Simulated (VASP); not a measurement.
# TaN (rocksalt type) (Fm-3m) in VASP: a series of runs

The runs below take TaN (rocksalt type) through relaxation of cell and atoms, single point, with PBEsol.

Program: VASP 6.6.1. These are calculated values, not measurements. Logs are shortened: lines on timing, memory, paths and dates and some standing lists are left out, and cuts for length are marked.

### Step 1. The cell of the first run

It takes space group Fm-3m (No. 225, cubic). Conventional cell: a = 4.309 Å, b = 4.309 Å, c = 4.309 Å, α = 90.00°, β = 90.00°, γ = 90.00°. Ta (site symmetry m-3m) has 6 N at 2.15 Å within 2.9 Å. N (site symmetry m-3m) has 6 Ta at 2.15 Å within 2.9 Å.

### Step 2. Relaxation of cell and atoms, PBEsol

The input, INCAR:

```
SYSTEM = TaN
PREC = Accurate
ENCUT = 600
EDIFF = 1E-7
ISMEAR = -1
SIGMA = 0.08
LREAL = .FALSE.
LASPH = .TRUE.
NELM = 120
ALGO = Normal
ISIF = 3
LWAVE = .FALSE.
LCHARG = .FALSE.
GGA = PS
IBRION = 2
NSW = 60
EDIFFG = -0.005
GGA_COMPAT = .FALSE.
NELMIN = 4
```

The input, KPOINTS:

```
Automatic mesh
0
G
  15 15 15
  0 0 0
```

The input, POSCAR:

```
TaN
1.0
    0.0000000000      2.1544346900      2.1544346900
    2.1544346900      0.0000000000      2.1544346900
    2.1544346900      2.1544346900      0.0000000000
Ta N
1 1
Direct
    0.0000000000      0.0000000000      0.0000000000
    0.5000000000      0.5000000000      0.5000000000
```

Potentials or basis: VASP PAW PBE potentials, release 64 (Ta_pv, N).

Started as:

```
cat potpaw_PBE.64/Ta_pv/POTCAR potpaw_PBE.64/N/POTCAR > POTCAR
mpirun -np 1 vasp_std > vasp.out
```

OUTCAR:

```text
SYSTEM = TaN
   PREC = Accurate
   ENCUT = 600
   EDIFF = 1E-7
   ISMEAR = -1
   LREAL = .FALSE.
   LASPH = .TRUE.
   NELM = 120
   ISIF = 3
   GGA = PS
   IBRION = 2
   NSW = 60
   EDIFFG = -0.005
   NELMIN = 4

 ion  position               nearest neighbor table
   1  0.000  0.000  0.000-   2 2.15   2 2.15   2 2.15   2 2.15   2 2.15   2 2.15
   2  0.500  0.500  0.500-   1 2.15   1 2.15   1 2.15   1 2.15   1 2.15   1 2.15

  LATTYP: Found a face centered cubic cell.
 ALAT       =     4.3088693800

  Lattice vectors:

 A1 = (   0.0000000000,   2.1544346900,   2.1544346900)
 A2 = (   2.1544346900,   0.0000000000,   2.1544346900)
 A3 = (   2.1544346900,   2.1544346900,   0.0000000000)

Analysis of symmetry for initial positions (statically):
=====================================================================
 Subroutine PRICEL returns:
 Original cell was already a primitive cell.

 Routine SETGRP: Setting up the symmetry group for a
 face centered cubic supercell.

 Subroutine GETGRP returns: Found 48 space group operations
 (whereof 48 operations were pure point group operations)
 out of a pool of 48 trial point group operations.

The static configuration has the point symmetry O_h .

Analysis of symmetry for dynamics (positions and initial velocities):
=====================================================================
 Subroutine PRICEL returns:
 Original cell was already a primitive cell.

 Routine SETGRP: Setting up the symmetry group for a
 face centered cubic supercell.

 Subroutine GETGRP returns: Found 48 space group operations
 (whereof 48 operations were pure point group operations)
 out of a pool of 48 trial point group operations.

The dynamic configuration has the point symmetry O_h .

 Subroutine INISYM returns: Found 48 space group operations
 (whereof 48 operations are pure point group operations),
 and found     1 'primitive' translations

----------------------------------------------------------------------------------------

                                     Primitive cell

  volume of cell :      20.0000

  direct lattice vectors                    reciprocal lattice vectors
     0.000000000  2.154434690  2.154434690    -0.232079442  0.232079442  0.232079442
     2.154434690  0.000000000  2.154434690     0.232079442 -0.232079442  0.232079442
     2.154434690  2.154434690  0.000000000     0.232079442  0.232079442 -0.232079442

  length of vectors
     3.046830758  3.046830758  3.046830758     0.401973384  0.401973384  0.401973384

  position of ions in fractional coordinates (direct lattice)
     0.000000000  0.000000000  0.000000000
     0.500000000  0.500000000  0.500000000

  ion indices of the primitive-cell ions
   primitive index   ion index
                 1           1
                 2           2

----------------------------------------------------------------------------------------

 KPOINTS: Automatic mesh

Automatic generation of k-mesh.
 Grid dimensions read from file:
 generate k-points for:   15   15   15

 Generating k-lattice:

  Cartesian coordinates                     Fractional coordinates (reciprocal lattice)
    -0.015471963  0.015471963  0.015471963     0.066666667  0.000000000  0.000000000
     0.015471963 -0.015471963  0.015471963     0.000000000  0.066666667  0.000000000
     0.015471963  0.015471963 -0.015471963     0.000000000  0.000000000  0.066666667

  Length of vectors
     0.026798226  0.026798226  0.026798226

  Shift w.r.t. Gamma in fractional coordinates (k-lattice)
     0.000000000  0.000000000  0.000000000

 Subroutine IBZKPT returns following result:
 ===========================================

 Found    120 irreducible k-points:

 Following reciprocal coordinates:
            Coordinates               Weight
  0.000000  0.000000  0.000000      1.000000
  0.066667  0.000000  0.000000      8.000000
  0.133333  0.000000  0.000000      8.000000
  0.200000  0.000000  0.000000      8.000000
  0.266667  0.000000  0.000000      8.000000
  0.333333  0.000000  0.000000      8.000000
[... 16 lines left out ...]
  0.133333  0.133333  0.000000      6.000000
  0.200000  0.133333  0.000000     24.000000
 [... further k-points ...]
   k-points           NKPTS =    120   k-points in BZ     NKDIM =    120   number of bands    NBANDS=     12
   number of dos      NEDOS =    301   number of ions     NIONS =      2
   total plane-waves  NPLWV =  13824
   dimension x,y,z NGX =    24 NGY =   24 NGZ =   24
   dimension x,y,z NGXF=    48 NGYF=   48 NGZF=   48
   ions per type =               1   1
   NGX,Y,Z   is equivalent  to a cutoff of  13.10, 13.10, 13.10 a.u.
   NGXF,Y,Z  is equivalent  to a cutoff of  26.19, 26.19, 26.19 a.u.
 SYSTEM =  TaN
   PREC   = accura    normal or accurate (medium, high low for compatibility)
   ISTART =      0    job   : 0-new  1-cont  2-samecut
   ICHARG =      2    charge: 1-file 2-atom 10-const
   ISPIN  =      1    spin polarized calculation?
   LNONCOLLINEAR =      F non collinear calculations
   LSORBIT =      F    spin-orbit coupling
   LASPH  =      T    aspherical Exc in radial PAW
   ENCUT  =  600.0 eV  44.10 Ry    6.64 a.u.   6.09  6.09  6.09*2*pi/ulx,y,z
   NELM   =    120;   NELMIN=  4; NELMDL= -5     # of ELM steps
   EDIFF  = 0.1E-06   stopping-criterion for ELM
   LREAL  =      F    real-space projection
   EDIFFG = -.5E-02   stopping-criterion for IOM
   NSW    =     60    number of steps for IOM
   IBRION =      2    ionic relax: 0-MD 1-quasi-New 2-CG
   NFREE  =      1    steps in history (QN), initial steepest desc. (CG)
   ISIF   =      3    stress and relaxation
   ISYM   =      2    0-nonsym 1-usesym 2-fastsym
   POTIM  = 0.5000    time-step for ionic-motion
   TEBEG  =    0.0;   TEEND  =   0.0 temperature during run
   PSTRESS=    0.0 pullay stress
   NELECT =      16.0000    total number of electrons
   NUPDOWN=      -1.0000    fix difference up-down
   EMIN   =  10.00;   EMAX   =-10.00  energy-range for DOS
   EFERMI =   0.00;   METHOD = LEGACY
   ISMEAR =    -1;   SIGMA  =   0.08  broadening in eV -4-tet -1-fermi 0-gaus
   EFERMI_NEDOS =   21; number of points for ismear=-14 and -15
   IALGO  =     38    algorithm
   IMIX   =      4    mixing-type and parameters
     AMIX     =   0.40;   BMIX     =  1.00
     AMIX_MAG =   1.60;   BMIX_MAG =  1.00
  volume/ion in A,a.u.               =      10.00        67.48
  Fermi-wavevector in a.u.,A,eV,Ry     =   1.519748  2.871907 31.424465  2.309633
  Thomas-Fermi vector in A             =   2.628692
   LORBIT       =      0    0 simple, 1 ext, 2 COOP (PROOUT), +10 PAW based schemes
   GGA     = PS    functional components
   LHFCALC =     F    Hartree Fock is set to
   AEXX    =    0.0000 exact exchange contribution
   IVDW    =     0    specifies the selected vdW correction
   LEPSILON=     F    determine dielectric tensor
   LRPA    =     F    only Hartree local field effects (RPA)
 conjugate gradient relaxation of ions
 non-spin polarized calculation
  energy-cutoff  :      600.00
  volume of cell :       20.00
 maximum number of plane-waves:       681
   NGX = 13   NGY = 13   NGZ = 13

--------------------------------------- Ionic step        1  -------------------------------------------

 number of electron      15.9999998 magnetization

 Free energy of the ion-electron system (eV)
  ---------------------------------------------------
  ext. energy  EPLUGINS =         0.00000000
  ---------------------------------------------------
  free energy    TOTEN  =       -23.16716683 eV

  energy without entropy =      -23.15333483  energy(sigma->0) =      -23.16025083

 E-fermi :  10.0765     XC(G=0): -13.9297

 val. band max:       10.0422545813   @ k =   0.2667   0.0667   0.0000
 cond. band min:      10.1224344149   @ k =   0.0000   0.0000   0.0000
 fundamental gap:      0.0801798336
 Fermi energy:        10.0765211492

 k-point     1 :       0.0000    0.0000    0.0000
  band No.  band energies     occupation
      1     -25.5019      2.00000
      2     -25.5019      2.00000
      3     -25.5019      2.00000
      4      -9.2350      2.00000
      5       6.1141      2.00000
      6       6.1141      2.00000
      7       6.1141      2.00000
      8       7.7754      2.00000
      9       7.7754      2.00000
     10       7.7754      2.00000
     11      10.1224      0.72067
     12      10.1224      0.72067

 k-point     2 :       0.0667    0.0000    0.0000
  band No.  band energies     occupation
      1     -25.5535      2.00000
      2     -25.5063      2.00000
      3     -25.5063      2.00000
      4      -9.1111      2.00000
      5       5.5068      2.00000
      6       5.6886      2.00000
      7       5.6886      2.00000
      8       7.9705      2.00000
      9       7.9705      2.00000
     10       8.0628      2.00000
     11      10.6124      0.00246
     12      10.6124      0.00246
[... 424 lines left out ...]
 POSITION                                       TOTAL-FORCE (eV/Angst)
 -----------------------------------------------------------------------------------
      0.00000      0.00000      0.00000         0.000000      0.000000      0.000000
      2.19132      2.19132      2.19132        -0.000000      0.000000     -0.000000
 -----------------------------------------------------------------------------------
    total drift:                                0.000000     -0.000000     -0.000000

  FREE ENERGIE OF THE ION-ELECTRON SYSTEM (eV)
  ---------------------------------------------------
  free  energy   TOTEN  =       -23.2247800114 eV

  energy  without entropy=      -23.2097221513  energy(sigma->0) =      -23.21725108

--------------------------------------- Ionic step        4  -------------------------------------------

 number of electron      16.0000001 magnetization

 Free energy of the ion-electron system (eV)
  ---------------------------------------------------
  ext. energy  EPLUGINS =         0.00000000
  ---------------------------------------------------
  free energy    TOTEN  =       -23.22489819 eV

  energy without entropy =      -23.20989229  energy(sigma->0) =      -23.21739524

 E-fermi :   9.5092     XC(G=0): -13.6578

 val. band max:        9.4753486986   @ k =   0.2000   0.1333   0.0000
 cond. band min:       9.5460522101   @ k =   0.0000   0.0000   0.0000
 fundamental gap:      0.0707035115
 Fermi energy:         9.5091508492

 k-point     1 :       0.0000    0.0000    0.0000
  band No.  band energies     occupation
      1     -26.1641      2.00000
      2     -26.1641      2.00000
      3     -26.1641      2.00000
      4      -9.3932      2.00000
      5       5.6875      2.00000
      6       5.6875      2.00000
      7       5.6875      2.00000
      8       7.3538      2.00000
      9       7.3538      2.00000
     10       7.3538      2.00000
     11       9.5461      0.77337
     12       9.5461      0.77337

 k-point     2 :       0.0667    0.0000    0.0000
  band No.  band energies     occupation
      1     -26.2065      2.00000
      2     -26.1679      2.00000
      3     -26.1679      2.00000
      4      -9.2810      2.00000
      5       5.1022      2.00000
      6       5.2910      2.00000
      7       5.2910      2.00000
      8       7.5360      2.00000
      9       7.5360      2.00000
     10       7.6161      2.00000
     11      10.0034      0.00414
     12      10.0034      0.00414
[... 352 lines left out ...]
 POSITION                                       TOTAL-FORCE (eV/Angst)
 -----------------------------------------------------------------------------------
      0.00000      0.00000      0.00000        -0.000000      0.000000     -0.000000
      2.18980      2.18980      2.18980         0.000000      0.000000      0.000000
 -----------------------------------------------------------------------------------
    total drift:                                0.000000     -0.000000     -0.000000

  FREE ENERGIE OF THE ION-ELECTRON SYSTEM (eV)
  ---------------------------------------------------
  free  energy   TOTEN  =       -23.2248981946 eV

  energy  without entropy=      -23.2098922870  energy(sigma->0) =      -23.21739524

 reached required accuracy - stopping structural energy minimisation
```

Run time: 89 s. Hardware: 1 thread of Intel Xeon 8481C, shared host; peak memory 0.18 GiB.

What came out:

| Quantity | Value |
| --- | --- |
| Free energy | -23.2249 eV |
| Relaxed volume | 10.50 Å³/atom |
| Relaxed cell | a = 3.097 Å, b = 3.097 Å, c = 3.097 Å, α = 60.00°, β = 60.00°, γ = 60.00° |
| Space group after relaxing (to 0.1 Å) | Fm-3m (No. 225) |
| Energy gained by relaxing | 28.9 meV/atom |
| Ionic steps | 4 |
| Pressure after relaxing | -0.1 GPa |
| Band gap on the k mesh | zero (bands 8 and 9 overlap by 4.02 eV) |

The path:
```tsv
step	energy change (eV)	largest force (eV/Å)	pressure (GPa)	volume (Å³)
1	0.0000	0.0000	19.39	20.00
2	0.2553	0.0000	-33.06	23.71
3	-0.0576	0.0000	-0.79	21.04
4	-0.0577	0.0000	-0.06	21.00
```

Final structure:
```
Ta N
1.0
     0.00000    2.18980    2.18980
     2.18980    0.00000    2.18980
     2.18980    2.18980    0.00000
Ta N
1 1
Direct
  0.00000 0.00000 0.00000
  0.50000 0.50000 0.50000
```

Levels at points of the mesh, in eV from the Fermi level:
```csv
k point,band 5,band 6,band 7,band 8,band 9,band 10,band 11,band 12
"(0.00, 0.00, 0.00)",-3.82,-3.82,-3.82,-2.16,-2.16,-2.16,0.04,0.04
```

Caveat: the highest band is partly filled, so the run has too few bands; the PAW data sets were made with another functional, which shifts forces and pressure a little; spin-orbit coupling is left out, which moves the levels of the heavy elements.

### Step 3. Single point, PBEsol (10.47 Å³/atom)

This run uses another cell than the first one, of 10.47 Å³/atom.

The input, INCAR:

```
SYSTEM = TaN
ALGO = Normal
EDIFF = 1E-6
ENCUT = 600
GGA = PS
GGA_COMPAT = .FALSE.
ISIF = 2
ISMEAR = -1
LASPH = .TRUE.
LCHARG = .FALSE.
LREAL = .FALSE.
LWAVE = .FALSE.
NBANDS = 15
NELM = 120
PREC = Accurate
SIGMA = 0.08
```

The input, KPOINTS:

```
k-points
0
G
  15 15 15
  0 0 0
```

The input, POSCAR:

```
TaN
1.0
    0.0000000000      2.1877951177      2.1877951177
    2.1877951177      0.0000000000      2.1877951177
    2.1877951177      2.1877951177      0.0000000000
Ta N
1 1
Direct
    0.0000000000      0.0000000000      0.0000000000
    0.5000000000      0.5000000000      0.5000000000
```

Potentials or basis: VASP PAW PBE potentials, release 64 (Ta_pv, N).

Started as:

```
cat potpaw_PBE.64/Ta_pv/POTCAR potpaw_PBE.64/N/POTCAR > POTCAR
mpirun -np 1 vasp_std > vasp.out
```

OUTCAR:

```text
SYSTEM = TaN
   EDIFF = 1E-6
   ENCUT = 600
   GGA = PS
   ISIF = 2
   ISMEAR = -1
   LASPH = .TRUE.
   LREAL = .FALSE.
   NELM = 120
   PREC = Accurate

 ion  position               nearest neighbor table
   1  0.000  0.000  0.000-   2 2.19   2 2.19   2 2.19   2 2.19   2 2.19   2 2.19
   2  0.500  0.500  0.500-   1 2.19   1 2.19   1 2.19   1 2.19   1 2.19   1 2.19

  LATTYP: Found a face centered cubic cell.
 ALAT       =     4.3755902354

  Lattice vectors:

[... 620 lines left out ...]

  FORCE on cell =-STRESS in cart. coord.  units (eV):
  Direction    XX          YY          ZZ          XY          YZ          ZX
  --------------------------------------------------------------------------------------
  -------------------------------------------------------------------------------------
  Total        0.1163170      0.1163170      0.1163170      0.0000000     -0.0000000      0.0000000
  in kB        8.8982313      8.8982313      8.8982313      0.0000000     -0.0000000      0.0000000
  external PRESSURE =       8.8982313 kB  Pullay stress =       0.0000000 kB

 VOLUME and BASIS-vectors are now :
 -----------------------------------------------------------------------------
  energy-cutoff  :      600.00
  volume of cell :       20.94
      direct lattice vectors                 reciprocal lattice vectors
     0.000000000  2.187795118  2.187795118    -0.228540596  0.228540596  0.228540596
     2.187795118  0.000000000  2.187795118     0.228540596 -0.228540596  0.228540596
     2.187795118  2.187795118  0.000000000     0.228540596  0.228540596 -0.228540596

 POSITION                                       TOTAL-FORCE (eV/Angst)
 -----------------------------------------------------------------------------------
      0.00000      0.00000      0.00000         0.000000      0.000000      0.000000
      2.18780      2.18780      2.18780        -0.000000     -0.000000     -0.000000
 -----------------------------------------------------------------------------------
    total drift:                                0.000000      0.000000      0.000000

  FREE ENERGIE OF THE ION-ELECTRON SYSTEM (eV)
  ---------------------------------------------------
  free  energy   TOTEN  =       -23.2262479314 eV

  energy  without entropy=      -23.2113108327  energy(sigma->0) =      -23.21877938
```

stdout:

```text
POSCAR found type information on POSCAR TaN
 POSCAR found :  2 types and       2 ions
 scaLAPACK will be used
 -----------------------------------------------------------------------------
|                                                                             |
|                                                                             |
|     You enforced a specific xc type in the INCAR file but a different       |
|     I HOPE YOU KNOW WHAT YOU ARE DOING!                                     |
|                                                                             |
 -----------------------------------------------------------------------------

 LDA part: xc-table for (Slater+PW92), standard interpolation
 POSCAR, INCAR and KPOINTS ok, starting setup
 FFT: planning ... GRIDC
 FFT: planning ... GRID_SOFT
 FFT: planning ... GRID
 WAVECAR not read
 entering main loop
```

Run time: 58 s. Hardware: 1 thread of Intel Xeon (Emerald Rapids), shared host; peak memory 0.2 GiB.

Results:

```yaml
Free_energy: -23.2262 eV
Pressure: 0.9 GPa
Band_gap_on_the_k_mesh: zero (bands 8 and 9 overlap by 4.03 eV)
```

Caveat: the PAW data sets were made with another functional, which shifts forces and pressure a little; spin-orbit coupling is left out, which moves the levels of the heavy elements.

### Step 4. Single point, PBEsol (9.84 Å³/atom)

This run uses another cell than the first one, of 9.84 Å³/atom.

The input, INCAR:

```
ALGO = Normal ; EDIFF = 1E-6
ENCUT = 600 ; GGA = PS
GGA_COMPAT = False ; ISIF = 2
ISMEAR = -1 ; LASPH = True
LCHARG = False ; LREAL = False
LWAVE = False ; NBANDS = 15
NELM = 120 ; PREC = Accurate
SIGMA = 0.08
```

The input, KPOINTS:

```
k-points
0
Gamma
  15 15 15
```

The input, POSCAR:

```
TaN
1.0
    0.0000000000      2.1431337060      2.1431337060
    2.1431337060      0.0000000000      2.1431337060
    2.1431337060      2.1431337060      0.0000000000
Ta N
1 1
Direct
    0.0000000000      0.0000000000      0.0000000000
    0.5000000000      0.5000000000      0.5000000000
```

Started as:

```
cat potpaw_PBE.64/Ta_pv/POTCAR potpaw_PBE.64/N/POTCAR > POTCAR
mpirun -np 1 vasp_std > vasp.out
```

Run time: 19 s. Hardware: 1 thread of Intel Xeon 8481C, shared host; peak memory 0.17 GiB.

Results (log left out):

```yaml
Free_energy: -23.1218 eV
Pressure: 26.6 GPa
Band_gap_on_the_k_mesh: zero (bands 8 and 9 overlap by 4.40 eV)
```

Levels at points of the mesh, in eV from the Fermi level:
```csv
k point,band 4,band 5,band 6,band 7,band 8,band 9,band 10,band 11,band 12,band 13
"(0.00, 0.00, 0.00)",-19.44,-4.01,-4.01,-4.01,-2.35,-2.35,-2.35,0.05,0.05,2.25
```

Caveat: the cell stands under pressure; the PAW data sets were made with another functional, which shifts forces and pressure a little; spin-orbit coupling is left out, which moves the levels of the heavy elements.

### Step 5. Overview

```csv
task,cell,gap on the mesh (eV),pressure (GPa)
relaxation of cell and atoms,"relaxed from a = 3.047 Å, angles 60.0°, 2 atoms",none,-0.1
single point,"a = 3.094 Å, angles 60.0°, 2 atoms",none,0.9
single point,"a = 3.031 Å, angles 60.0°, 2 atoms",none,26.6
```

Alike in all rows: level PBEsol; potentials or basis VASP PAW PBE potentials, release 64 (Ta_pv, N); no spin polarisation; k mesh 15 × 15 × 15; cutoff (eV) 600; smearing fermi-dirac 0.08 eV.

Caveats: the PAW data sets were made with another functional, which shifts forces and pressure a little; spin-orbit coupling is left out, which moves the levels of the heavy elements; the highest band is partly filled, so the run has too few bands (at least some runs); the cell stands under pressure (at least some runs).

Absolute energies hang on the potentials; compare differences alone.

The gap in the log of VASP goes by the Fermi energy; the results here count the filled bands.